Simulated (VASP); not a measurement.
Wanted: the native input for a VASP 6.6.1 run.

- Task: single point
- Functional: PBEsol-based global hybrid with 25 % exact exchange
- Potentials or basis: VASP PAW PBE potentials, release 64 (Te, Sn_d)
- Cutoff: 520 eV
- k mesh: 4 × 4 × 4
- Occupations: fermi-dirac, width 0.05 eV
- Spin: no spin polarisation
- Dipole correction: no
- Grid for exact exchange (PRECFOCK): Normal
- Share of exact exchange: 0.25
- Further INCAR settings: ALGO = Normal; EDIFF = 1e-06; NBANDS = 17

Crystal: SnTe.

```
Te Sn
1.0
     0.00000    3.10827    3.10827
     3.10827    0.00000    3.10827
     3.10827    3.10827    0.00000
Te Sn
1 1
Direct
  0.50000 0.50000 0.50000
  0.00000 0.00000 0.00000
```

One way to write it, as run:

POSCAR

```
SnTe
1.0
    0.0000000000      3.1082657258      3.1082657258
    3.1082657258      0.0000000000      3.1082657258
    3.1082657258      3.1082657258      0.0000000000
Te Sn
1 1
Direct
    0.5000000000      0.5000000000      0.5000000000
    0.0000000000      0.0000000000      0.0000000000
```

INCAR.step1

```
SYSTEM = SnTe
ALGO = Normal
EDIFF = 1E-5
ENCUT = 520
GGA = PE
ISIF = 2
ISMEAR = -1
LASPH = .TRUE.
LCHARG = .FALSE.
LREAL = .FALSE.
LWAVE = .TRUE.
NBANDS = 17
NELM = 60
PREC = Accurate
SIGMA = 0.05
```

INCAR.step2

```
SYSTEM = SnTe
AEXX = 0.25
ALGO = Normal
EDIFF = 1E-6
ENCUT = 520
GGA = PS
ISIF = 2
ISMEAR = -1
ISTART = 1
LASPH = .TRUE.
LCHARG = .FALSE.
LHFCALC = .TRUE.
LREAL = .FALSE.
LWAVE = .FALSE.
NBANDS = 17
NELM = 60
PREC = Accurate
PRECFOCK = Normal
SIGMA = 0.05
```

KPOINTS

```
k-points
0
G
  4 4 4
  0 0 0
```

Potentials or basis: VASP PAW PBE potentials, release 64 (Te, Sn_d).

The run is started by

```console
$ cat potpaw_PBE.64/Te/POTCAR potpaw_PBE.64/Sn_d/POTCAR > POTCAR
$ cp INCAR.step1 INCAR
$ mpirun -np 1 vasp_std > vasp.out
$ cp INCAR.step2 INCAR
$ mpirun -np 1 vasp_std > vasp.out
```

It gave:

```yaml
Pressure: 0.2 GPa
Band_gap_on_the_k_mesh: 0.81 eV
```

Caveat: the k points lie up to 0.44 Å⁻¹ apart; the PAW data sets were made with another functional, which shifts forces and pressure a little; spin-orbit coupling is left out, which moves the levels of the heavy elements.

Run time: 18 min on 1 thread of AMD EPYC 7R43 64-Core Processor (Zen 3), on a shared host, peak memory 0.17 GiB.
